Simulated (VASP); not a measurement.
Crystal: Au.

```
CELL_PARAMETERS angstrom
2.61498 0.00000 0.00000
0.00000 2.61498 0.00000
0.00000 0.00000 2.61498
ATOMIC_POSITIONS crystal
Au 0.00000 0.00000 0.00000
```

This isn't the form of Au at room conditions, which is fcc.

```yaml
Program: VASP 6.6.1
Task: relaxation of cell and atoms
Functional: LDA
Potentials_or_basis: VASP PAW LDA potentials, release 64 (Au)
Cutoff: 500 eV
k_mesh: 14 × 14 × 14
Occupations: fermi-dirac, width 0.05 eV
Spin: no spin polarisation
```

At the start: pressure 11.0 GPa; volume 17.88 Å³/atom.

Q: How do energy, volume and symmetry change on relaxing?

A: Over 17 steps the energy falls by 37.3 meV/atom and the volume is 19.05 Å³/atom (+6.5 %); space group Pm-3m (No. 221, to 0.1 Å) before and after.

The path:
```csv
step,energy change (eV),largest force (eV/Å),pressure (GPa),volume (Å³)
1,0.0000,0.0000,11.05,17.88
2,0.0539,0.0000,-11.75,21.27
3,-0.0372,0.0000,-0.34,19.09
4,-0.0373,0.0000,-0.05,19.06
5,-0.0373,0.0000,0.13,19.03
6,-0.0373,0.0000,0.13,19.03
7,-0.0373,0.0000,0.12,19.03
8,-0.0373,0.0000,0.12,19.03
9,-0.0373,0.0000,0.12,19.03
10,-0.0373,0.0000,0.12,19.03
11,-0.0373,0.0000,0.12,19.03
12,-0.0373,0.0000,0.11,19.03
13,-0.0373,0.0000,0.11,19.03
14,-0.0373,0.0000,0.10,19.03
15,-0.0373,0.0000,0.09,19.04
16,-0.0373,0.0000,0.06,19.04
17,-0.0373,0.0000,0.01,19.05
```

Final structure:
```yaml
crystal:
  lattice:
    - [2.67064, 0.00000, 0.00000]
    - [0.00000, 2.67064, 0.00000]
    - [0.00000, 0.00000, 2.67064]
  atoms:
    - { symbol: Au, position: [0.00000, 0.00000, 0.00000] }
```

The LDA cell relaxation behind this took 67 s (wall time) on one MPI rank of Intel Xeon Platinum 8259CL (Skylake/Cascade Lake). Command: `mpirun -np 1 vasp_std > vasp.out`. The host was shared, so the time is rough.
